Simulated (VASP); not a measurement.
Input of a VASP 6.6.1 run:

File INCAR:

```
SYSTEM = P
ALGO     = Normal         ! electronic algorithm
EDIFF    = 1E-6           ! SCF threshold, eV
EDIFFG   = -0.04          ! ionic threshold
ENCUT    = 600            ! plane-wave cutoff, eV
GGA      = PE             ! functional
IBRION   = 2              ! ionic algorithm
ISIF     = 3              ! what is computed and relaxed
ISMEAR   = 0              ! smearing method
LASPH    = .TRUE.         ! aspherical terms in the spheres
LCHARG   = .FALSE.        ! write CHGCAR
LREAL    = .FALSE.        ! projectors in reciprocal space
LWAVE    = .FALSE.        ! write WAVECAR
NELM     = 100            ! most SCF steps
NSW      = 90             ! ionic steps
PREC     = Accurate       ! precision mode
SIGMA    = 0.1            ! smearing width, eV
```

The input KPOINTS:

```
k-points
0
G
  6 6 4
  0 0 0
```

POSCAR

```
P
1.0
    3.4114973400      0.0000000000      0.0000000000
    0.0000000000      3.4114973400      0.0000000000
    0.0000000000      0.0000000000      5.5081239000
P
3
Direct
    0.0000000000      0.5000000000      0.5000000000
    0.5000000000      0.0000000000      0.5000000000
    0.5000000000      0.5000000000      0.0000000000
```

Potentials or basis: VASP PAW PBE potentials, release 64 (P).

Launch:

```bash
$ cat potpaw_PBE.64/P/POTCAR > POTCAR
$ mpirun -np 1 vasp_std > vasp.out
```

(1) Estimate the relaxed cell.

(2) Estimate the space group after relaxing (to 0.1 Å).

(3) Estimate the relaxed volume.

Results:

(1) a = 3.547 Å, b = 3.547 Å, c = 3.913 Å, α = 90.00°, β = 90.00°, γ = 90.00°.

(2) P4/mmm (No. 123).

(3) 16.41 Å³/atom.

Caveat: the volume moved by over 15 % at a fixed basis, so the end points are rough; an odd number of electrons without spin polarisation forces a metal; a magnetic or distorted state may lie lower.

The PBE cell relaxation behind this (3 atoms in its input) needed 3.1 min of wall time on one MPI rank of Intel Xeon 8259CL. The host was shared, so the time is rough.
